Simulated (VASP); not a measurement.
Input of a VASP 6.6.1 run:

Contents of INCAR:

```
ALGO     = Normal         # electronic algorithm
EDIFF    = 1E-6           # SCF threshold, eV
EDIFFG   = -0.04          # ionic threshold
ENCUT    = 600            # plane-wave cutoff, eV
GGA      = PE             # functional
IBRION   = 2              # ionic algorithm
ISIF     = 3              # what is computed and relaxed
ISMEAR   = 0              # smearing method
LASPH    = T              # aspherical terms in the spheres
LCHARG   = F              # write CHGCAR
LREAL    = F              # projectors in reciprocal space
LWAVE    = F              # write WAVECAR
NELM     = 60             # most SCF steps
NSW      = 90             # ionic steps
PREC     = Accurate       # precision mode
SIGMA    = 0.1            # smearing width, eV
```

KPOINTS

```
k-points
0
Gamma
  3 3 6
```

The input POSCAR:

```
InGa3Se2
1.0
    6.5428376900      0.0000000000      0.0000000000
   -3.2714188500      5.6662636600      0.0000000000
    0.0000000000      0.0000000000      3.6280937200
In Ga Se
1 3 2
Direct
    0.0000000000      0.0000000000      0.0000000000
    0.5000000000      0.0000000000      0.5000000000
    0.5000000000      0.5000000000      0.5000000000
    0.0000000000      0.5000000000      0.5000000000
    0.3333333300      0.6666666700      0.0000000000
    0.6666666700      0.3333333300      0.0000000000
```

Potentials or basis: VASP PAW PBE potentials, release 64 (In_d, Ga_d, Se).

Command:

```bash
$ cat potpaw_PBE.64/In_d/POTCAR potpaw_PBE.64/Ga_d/POTCAR potpaw_PBE.64/Se/POTCAR > POTCAR
$ mpirun -np 1 vasp_std > vasp.out
```

(1) Estimate the band gap on the k mesh.

(2) Predict the relaxed cell.

(3) What does it give for the relaxed volume?

(4) Estimate the space group after relaxing (to 0.1 Å).

Answers

(1) zero (bands 32 and 33 overlap by 1.23 eV).

(2) a = 6.360 Å, b = 6.360 Å, c = 4.325 Å, α = 90.00°, β = 90.00°, γ = 120.00°.

(3) 25.25 Å³/atom.

(4) P6/mmm (No. 191).

Caveat: the k points lie up to 0.38 Å⁻¹ apart in the final cell, too coarse for converged energies and pressures of a metal; a cell axis changed by over 15 % at a fixed basis, so the end point is rough; spin-orbit coupling is left out, which moves the levels of the heavy elements.

The PBE cell relaxation behind this (6 atoms in its input) took 15 min (wall time) on one MPI rank of virtual AMD Turin. The host was shared, so the time is rough.
